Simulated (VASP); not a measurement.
Write the native input for VASP 6.6.1 that does the following.

* Task: single point
* Functional: PBE
* Potentials or basis: VASP PAW PBE potentials, release 64 (Al, Ga_d, P)
* Cutoff: 520 eV
* k mesh: 4 × 4 × 4
* Occupations: gaussian, width 0.1 eV
* Spin: no spin polarisation
* Dipole correction: no
* Further INCAR settings: ALGO = Normal; EDIFF = 1e-06; NBANDS = 41

The structure of Al3Ga2P5 lies in POSCAR:

```
Al3Ga2P5
1.0
    0.0002833393     -3.9140904854     -0.0000224229
    3.9131189477     -0.0003083055      0.0006829739
   -1.9568072124      1.9617948175     13.6563158709
Al Ga P
3 2 5
Direct
    0.1991316240      0.2003186590      0.4000867734
    0.8002104040      0.8000273230      0.5999200611
    0.0002751041     -0.0005890177      0.0000182677
    0.6003059951      0.5998692446      0.2000373488
    0.3998746521      0.4003673243      0.8000062323
    0.1505780946      0.6505672695      0.3006054650
    0.7492674718      0.2500170210      0.5000003701
    0.3500725760      0.8499906394      0.6993680022
    0.9502600434      0.4498713129      0.9005898053
    0.5500240350      0.0495602242      0.0993676742
```

The input as run:

INCAR

```
ALGO = Normal
EDIFF = 1E-6
ENCUT = 520
GGA = PE
ISIF = 2
ISMEAR = 0
LASPH = T
LCHARG = T
LELF = T
LREAL = F
LVHAR = T
LWAVE = F
NBANDS = 41
NELM = 80
PREC = Accurate
SIGMA = 0.1
```

KPOINTS

```
k-points
0
Gamma
  4 4 4
```

Potentials or basis: VASP PAW PBE potentials, release 64 (Al, Ga_d, P).

Launch:

```console
$ cat potpaw_PBE.64/Al/POTCAR potpaw_PBE.64/Ga_d/POTCAR potpaw_PBE.64/P/POTCAR > POTCAR
$ mpirun -np 1 vasp_std > vasp.out
```

Results of the run:

```yaml
Pressure: -0.1 GPa
Largest_force: 0.011 eV/Å
Band_gap_on_the_k_mesh: 1.60 eV
```

Run time: 7.2 min on 1 thread of AMD EPYC 7R43 64-Core Processor (Zen 3) (shared host), peak memory 0.4 GiB.
